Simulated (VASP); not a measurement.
# CdS (Imm2) in VASP: single point with r2SCAN

Aim: the single point of CdS with r2SCAN.

Program: VASP 6.6.1. These are calculated values, not measurements. Logs are shortened: lines on timing, memory, paths and dates and some standing lists are left out, and cuts for length are marked.

## Step 1: The cell of the first run

It takes space group Imm2 (No. 44, orthorhombic). The conventional cell has a = 4.127 Å, b = 4.254 Å, c = 5.836 Å, α = 90.00°, β = 90.00°, γ = 90.00°. Cd (site symmetry mm2) has 4 S at 2.55 to 2.56 Å within 3.4 Å. Within 3.4 Å of S (site symmetry mm2) lie 4 Cd at 2.55 to 2.56 Å.

## Step 2: Single point, r2SCAN

POSCAR

```
CdS
1.0
    4.1266105985      0.0000000000      0.0000000000
    0.0000000000      5.8359086750      0.0000000000
    0.0000000000      0.0000000000      4.2535849615
Cd S
2 2
Direct
    0.0000000000      0.0033312209      0.0000000000
    0.5000000000      0.5033312209      0.5000000000
    0.0000000000      0.2466687791      0.5000000000
    0.5000000000      0.7466687791      0.0000000000
```

INCAR.step1

```
ALGO = Normal
EDIFF = 1E-5
ENCUT = 550
GGA = PE
GGA_COMPAT = F
ISMEAR = 0
LASPH = T
LCHARG = F
LREAL = F
LWAVE = T
NBANDS = 26
NELM = 120
PREC = Accurate
SIGMA = 0.02
```

INCAR.step2

```
ALGO = Normal
EDIFF = 1E-6
ENCUT = 550
GGA_COMPAT = F
ISIF = 2
ISMEAR = 0
ISTART = 1
LASPH = T
LCHARG = F
LMIXTAU = T
LREAL = F
LWAVE = F
METAGGA = R2SCAN
NBANDS = 26
NELM = 120
PREC = Accurate
SIGMA = 0.02
```

KPOINTS

```
k-points
0
Gamma
  8 6 6
```

Potentials or basis: VASP PAW PBE potentials, release 64 (Cd, S).

Launch:

```bash
> cat potpaw_PBE.64/Cd/POTCAR potpaw_PBE.64/S/POTCAR > POTCAR
> cp INCAR.step1 INCAR
> mpirun -np 1 vasp_std > vasp.out
> cp INCAR.step2 INCAR
> mpirun -np 1 vasp_std > vasp.out
```

OUTCAR:

```text
EDIFF = 1E-6
   ENCUT = 550
   ISIF = 2
   ISMEAR = 0
   ISTART = 1
   LASPH = T
   LREAL = F
   METAGGA = R2SCAN
   NELM = 120
   PREC = Accurate

 ion  position               nearest neighbor table
   1  0.000  0.003  0.000-   4 2.55   4 2.55   3 2.56   3 2.56
   2  0.500  0.503  0.500-   3 2.55   3 2.55   4 2.56   4 2.56
   3  0.000  0.247  0.500-   2 2.55   2 2.55   1 2.56   1 2.56
   4  0.500  0.747  0.000-   1 2.55   1 2.55   2 2.56   2 2.56

  LATTYP: Found a simple orthorhombic cell.
 ALAT       =     4.1266105985
 B/A-ratio  =     1.0307696498
 C/A-ratio  =     1.4142135624

  Lattice vectors:

 A1 = (  -4.1266105985,   0.0000000000,   0.0000000000)
 A2 = (   0.0000000000,   0.0000000000,   4.2535849615)
 A3 = (   0.0000000000,   5.8359086750,   0.0000000000)

Analysis of symmetry for initial positions (statically):
=====================================================================
 Subroutine PRICEL returns following result:

  LATTYP: Found a body centered orthorhombic cell.
 ALAT       =     4.1266105985
 B/A-ratio  =     1.0307696498
 C/A-ratio  =     1.4142135624

  Lattice vectors:

 A1 = (   2.0633052993,   2.9179543375,   2.1267924808)
 A2 = (  -2.0633052993,   2.9179543375,  -2.1267924808)
 A3 = (  -2.0633052992,  -2.9179543375,   2.1267924807)

   2 primitive cells build up your supercell.

 Routine SETGRP: Setting up the symmetry group for a
 simple orthorhombic supercell.

 Subroutine GETGRP returns: Found  4 space group operations
 (whereof  4 operations were pure point group operations)
 out of a pool of  8 trial point group operations.

The static configuration has the point symmetry C_2v.

Analysis of symmetry for dynamics (positions and initial velocities):
=====================================================================
 Subroutine PRICEL returns following result:

  LATTYP: Found a body centered orthorhombic cell.
 ALAT       =     4.1266105985
 B/A-ratio  =     1.0307696498
 C/A-ratio  =     1.4142135624

  Lattice vectors:

 A1 = (   2.0633052993,   2.9179543375,   2.1267924808)
 A2 = (  -2.0633052993,   2.9179543375,  -2.1267924808)
 A3 = (  -2.0633052992,  -2.9179543375,   2.1267924807)

   2 primitive cells build up your supercell.

 Routine SETGRP: Setting up the symmetry group for a
 simple orthorhombic supercell.

 Subroutine GETGRP returns: Found  4 space group operations
 (whereof  4 operations were pure point group operations)
 out of a pool of  8 trial point group operations.

The dynamic configuration has the point symmetry C_2v.

 Subroutine INISYM returns: Found  4 space group operations
 (whereof  4 operations are pure point group operations),
 and found     2 'primitive' translations

----------------------------------------------------------------------------------------

                                     Primitive cell

  volume of cell :      51.2185

  direct lattice vectors                    reciprocal lattice vectors
     2.063305299  2.917954337  2.126792481     0.000000000  0.171352921  0.235095810
    -2.063305299  2.917954338 -2.126792481    -0.242329625  0.171352921  0.000000000
    -2.063305299 -2.917954337  2.126792481    -0.242329625  0.000000000  0.235095810

  length of vectors
     4.158717654  4.158717654  4.158717654     0.290915560  0.296791966  0.337629511

  position of ions in fractional coordinates (direct lattice)
     0.003331221  0.003331221  0.000000000
     0.746668779  0.246668779  0.500000000

  ion indices of the primitive-cell ions
   primitive index   ion index
                 1           1
                 2           3

----------------------------------------------------------------------------------------

 KPOINTS: k-points

Automatic generation of k-mesh.
 Grid dimensions read from file:
 generate k-points for:    8    6    6

 Generating k-lattice:

  Cartesian coordinates                     Fractional coordinates (reciprocal lattice)
     0.030291203  0.000000000  0.000000000     0.125000000  0.000000000  0.000000000
     0.000000000  0.028558820  0.000000000     0.000000000  0.166666667  0.000000000
     0.000000000  0.000000000  0.039182635     0.000000000  0.000000000  0.166666667

  Length of vectors
     0.030291203  0.028558820  0.039182635

  Shift w.r.t. Gamma in fractional coordinates (k-lattice)
     0.000000000  0.000000000  0.000000000

 Subroutine IBZKPT returns following result:
 ===========================================

 Found     80 irreducible k-points:

 Following reciprocal coordinates:
            Coordinates               Weight
  0.000000  0.000000  0.000000      1.000000
  0.125000  0.000000  0.000000      2.000000
  0.250000  0.000000  0.000000      2.000000
  0.375000  0.000000  0.000000      2.000000
  0.500000  0.000000  0.000000      1.000000
  0.000000  0.166667  0.000000      2.000000
[... 16 lines left out ...]
  0.250000  0.000000  0.166667      4.000000
  0.375000  0.000000  0.166667      4.000000
 [... further k-points ...]
   k-points           NKPTS =     80   k-points in BZ     NKDIM =     80   number of bands    NBANDS=     26
   number of dos      NEDOS =    301   number of ions     NIONS =      4
   total plane-waves  NPLWV =  55296
   dimension x,y,z NGX =    32 NGY =   48 NGZ =   36
   dimension x,y,z NGXF=    64 NGYF=   96 NGZF=   72
   ions per type =               2   2
   NGX,Y,Z   is equivalent  to a cutoff of  12.89, 13.67, 14.07 a.u.
   NGXF,Y,Z  is equivalent  to a cutoff of  25.78, 27.35, 28.14 a.u.
 SYSTEM =  unknown system
   PREC   = accura    normal or accurate (medium, high low for compatibility)
   ISTART =      1    job   : 0-new  1-cont  2-samecut
   ICHARG =      0    charge: 1-file 2-atom 10-const
   ISPIN  =      1    spin polarized calculation?
   LNONCOLLINEAR =      F non collinear calculations
   LSORBIT =      F    spin-orbit coupling
   LASPH  =      T    aspherical Exc in radial PAW
   ENCUT  =  550.0 eV  40.42 Ry    6.36 a.u.   7.89 11.16  8.13*2*pi/ulx,y,z
   NELM   =    120;   NELMIN=  2; NELMDL=  0     # of ELM steps
   EDIFF  = 0.1E-05   stopping-criterion for ELM
   LREAL  =      F    real-space projection
[... 7 lines left out ...]
   TEBEG  =    0.0;   TEEND  =   0.0 temperature during run
   PSTRESS=    0.0 pullay stress
   NELECT =      36.0000    total number of electrons
   NUPDOWN=      -1.0000    fix difference up-down
   EMIN   =  10.00;   EMAX   =-10.00  energy-range for DOS
   EFERMI =   0.00;   METHOD = LEGACY
   ISMEAR =     0;   SIGMA  =   0.02  broadening in eV -4-tet -1-fermi 0-gaus
   EFERMI_NEDOS =   21; number of points for ismear=-14 and -15
   IALGO  =     38    algorithm
   IMIX   =      4    mixing-type and parameters
     AMIX     =   0.40;   BMIX     =  1.00
     AMIX_MAG =   1.60;   BMIX_MAG =  1.00
  volume/ion in A,a.u.               =      25.61       172.82
  Fermi-wavevector in a.u.,A,eV,Ry     =   1.155287  2.183176 18.159540  1.334689
  Thomas-Fermi vector in A             =   2.291917
   LORBIT       =      0    0 simple, 1 ext, 2 COOP (PROOUT), +10 PAW based schemes
   METAGGA = R2SCAN    functional components
   LHFCALC =     F    Hartree Fock is set to
   AEXX    =    0.0000 exact exchange contribution
   IVDW    =     0    specifies the selected vdW correction
   LEPSILON=     F    determine dielectric tensor
   LRPA    =     F    only Hartree local field effects (RPA)
 non-spin polarized calculation
 Gauss-broadening in eV      SIGMA  =   0.02
  energy-cutoff  :      550.00
  volume of cell :      102.44
 maximum number of plane-waves:      3024
 NGX is ok and might be reduce to    32

 number of electron      35.9999996 magnetization

 Free energy of the ion-electron system (eV)
  ---------------------------------------------------
  ext. energy  EPLUGINS =         0.00000000
  ---------------------------------------------------
  free energy    TOTEN  =       -59.36344086 eV

  energy without entropy =      -59.36344086  energy(sigma->0) =      -59.36344086

 E-fermi :   0.9085     XC(G=0):  -9.5779

 val. band max:        0.8244568069   @ k =   0.0000   0.0000   0.0000
 cond. band min:       2.2904196297   @ k =   0.0000   0.0000   0.0000
 fundamental gap:      1.4659628228
 Fermi energy:         0.9085320771

 k-point     1 :       0.0000    0.0000    0.0000
  band No.  band energies     occupation
      1     -11.8950      2.00000
      2     -11.3675      2.00000
      3      -7.0853      2.00000
      4      -7.0708      2.00000
      5      -7.0705      2.00000
      6      -6.8533      2.00000
[... 18 lines left out ...]
     25      10.5329      0.00000
     26      12.0779      0.00000

 k-point     2 :       0.1250    0.0000    0.0000
  band No.  band energies     occupation
      1     -11.8542      2.00000
      2     -11.3679      2.00000
      3      -7.0724      2.00000
      4      -7.0519      2.00000
      5      -7.0342      2.00000
      6      -6.8571      2.00000
[... 18 lines left out ...]
     25      10.2403      0.00000
     26      11.3119      0.00000

 k-point     3 :       0.2500    0.0000    0.0000
  band No.  band energies     occupation
      1     -11.7467      2.00000
      2     -11.3767      2.00000
      3      -7.0361      2.00000
      4      -7.0040      2.00000
      5      -6.9188      2.00000
      6      -6.8819      2.00000
[... 18 lines left out ...]
     25       9.7092      0.00000
     26      10.2684      0.00000

 k-point     4 :       0.3750    0.0000    0.0000
  band No.  band energies     occupation
      1     -11.6107      2.00000
      2     -11.4119      2.00000
      3      -6.9823      2.00000
      4      -6.9557      2.00000
      5      -6.9061      2.00000
      6      -6.8509      2.00000
[... 18 lines left out ...]
     25       8.7909      0.00000
     26       9.4448      0.00000
[... 496 lines left out ...]
      1     -11.7908      2.00000
      2     -11.3706      2.00000
      3      -7.0218      2.00000
      4      -7.0199      2.00000
      5      -7.0021      2.00000
      6      -6.8463      2.00000
[... 18 lines left out ...]
     25       9.7810      0.00000
     26       9.8537      0.00000

 k-point    23 :       0.2500    0.0000    0.1667
  band No.  band energies     occupation
      1     -11.6913      2.00000
      2     -11.3719      2.00000
      3      -6.9877      2.00000
      4      -6.9587      2.00000
      5      -6.9079      2.00000
      6      -6.8619      2.00000
[... 18 lines left out ...]
     25       9.0059      0.00000
     26       9.5324      0.00000

 k-point    24 :       0.3750    0.0000    0.1667
  band No.  band energies     occupation
      1     -11.5674      2.00000
      2     -11.3960      2.00000
      3      -6.9445      2.00000
      4      -6.9062      2.00000
      5      -6.8793      2.00000
      6      -6.8418      2.00000
[... 18 lines left out ...]
     25       9.5560      0.00000
     26      10.1785      0.00000

 [... further k-points ...]

------------------------ aborting loop because EDIFF is reached ----------------------------------------

  FORCE on cell =-STRESS in cart. coord.  units (eV):
  Direction    XX          YY          ZZ          XY          YZ          ZX
  --------------------------------------------------------------------------------------
  -------------------------------------------------------------------------------------
  Total        0.2792829     -0.0644540     -0.7398655      0.0000000      0.0000000      0.0000000
  in kB        4.3681534     -1.0080990    -11.5719433      0.0000000      0.0000000      0.0000000
  external PRESSURE =      -2.7372963 kB  Pullay stress =       0.0000000 kB

 VOLUME and BASIS-vectors are now :
 -----------------------------------------------------------------------------
  energy-cutoff  :      550.00
  volume of cell :      102.44
      direct lattice vectors                 reciprocal lattice vectors
     4.126610599  0.000000000  0.000000000     0.242329625  0.000000000  0.000000000
     0.000000000  5.835908675  0.000000000     0.000000000  0.171352921  0.000000000
     0.000000000  0.000000000  4.253584961     0.000000000  0.000000000  0.235095810

 POSITION                                       TOTAL-FORCE (eV/Angst)
 -----------------------------------------------------------------------------------
      0.00000      0.01944      0.00000        -0.000000      0.003208     -0.000000
      2.06331      2.93740      2.12679         0.000000      0.003208     -0.000000
      0.00000      1.43954      2.12679        -0.000000     -0.003208      0.000000
      2.06331      4.35749      0.00000        -0.000000     -0.003208      0.000000
 -----------------------------------------------------------------------------------
    total drift:                                0.000000      0.000829      0.000002

  FREE ENERGIE OF THE ION-ELECTRON SYSTEM (eV)
  ---------------------------------------------------
  free  energy   TOTEN  =       -59.3634408603 eV

  energy  without entropy=      -59.3634408603  energy(sigma->0) =      -59.36344086
```

Run time: 12 min. Hardware: 1 thread of Oxide Virtual Turin-like, shared host; peak memory 0.33 GiB.

What came out:

| Property | Result |
| --- | --- |
| Free energy | -59.3634 eV |
| Pressure | -0.3 GPa |
| Largest force | 0.003 eV/Å |
| Band gap on the k mesh | 1.47 eV |

Forces in eV/Å, atoms in the order of the input:
```
Cd   0.000  0.003  0.000
Cd   0.000  0.003  0.000
S    0.000 -0.003  0.000
S    0.000 -0.003  0.000
```

Caveat: the PAW data sets were made with another functional, which shifts forces and pressure a little.
